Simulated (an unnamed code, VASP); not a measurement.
# CrCu7O4 in VASP and in the unnamed code

```
Cr Cu O
1.0
     0.00000    4.26960    4.26960
     4.26960    0.00000    4.26960
     4.26960    4.26960    0.00000
Cr Cu O
1 7 4
Cartesian
  1.0674 1.0674 1.0674
  5.3370 5.3370 5.3370
  3.2022 3.2022 1.0674
  3.2022 3.2022 5.3370
  1.0674 3.2022 3.2022
  5.3370 3.2022 3.2022
  3.2022 1.0674 3.2022
  3.2022 5.3370 3.2022
  8.4719 8.4719 8.4719
  4.2744 4.2744 4.2744
  2.2021 2.2021 2.2021
  6.3996 6.3996 6.3996
```

Alike in both runs: task single point; functional PBEsol; k mesh 4 × 4 × 4; occupations gaussian, width 0.05 eV; collinear spin; Hubbard terms Cr d U = 3.0 eV.

```csv
,VASP,unnamed code
version,VASP 6.6.1,unnamed code
potentials or method,"VASP PAW PBE potentials, release 64 (Cr_pv, Cu, O)","scalar-relativistic, plane waves, PAW"
plane-wave cutoff (eV),600,420
valence electrons in the cell,113,171
```

The unnamed code gave:

```
gap on the k mesh at the Fermi level (eV)                     : 0.27
least direct gap on the mesh (eV)                             : 0.31
pressure (GPa)                                                : -0.2
traceless stress, the component that is largest in VASP (GPa) : -0.03
rms of the force components (eV/Å)                            : 0.000
net moment per atom (μB)                                      : 0.42
size of the moment on the site where the two differ most (μB) : 3.13
```

Q: Estimate VASP's values.

A: gap on the k mesh at the Fermi level (eV): 0.18; least direct gap on the mesh (eV): 0.31; pressure (GPa): 0.5; traceless stress, the component that is largest in VASP (GPa): -0.20; rms of the force components (eV/Å): 0.030; net moment per atom (μB): 0.42; size of the moment on the site where the two differ most (μB): 3.93.

VASP's potentials were made for PBE, not for PBEsol. Site moments also hang on the region over which each program counts them. The programs project onto different local orbitals, so the same U acts differently, and such runs can settle in different states. Atom by atom the forces differ by 0.029 eV/Å (rms over components). VASP's potentials hold 113 valence electrons a cell and the unnamed code's 171, so a difference there can come from the potentials and not from the codes. The unnamed code's warnings: specified occupation not kept.

Run times:

- unnamed code: 19 s of wall time on 4 threads of an Intel Xeon Platinum 8488C (Sapphire Rapids), started by `dft run input.yaml --threads 4 --pin off --max-ram 8192MiB --backend cpu --events-out ev --progress --plain --runs-dir out`.

Each run was timed once on a host shared with other jobs, which can slow it. A time includes anything else that the run computed. The unnamed code was a development build. These times show the scale of the cost.
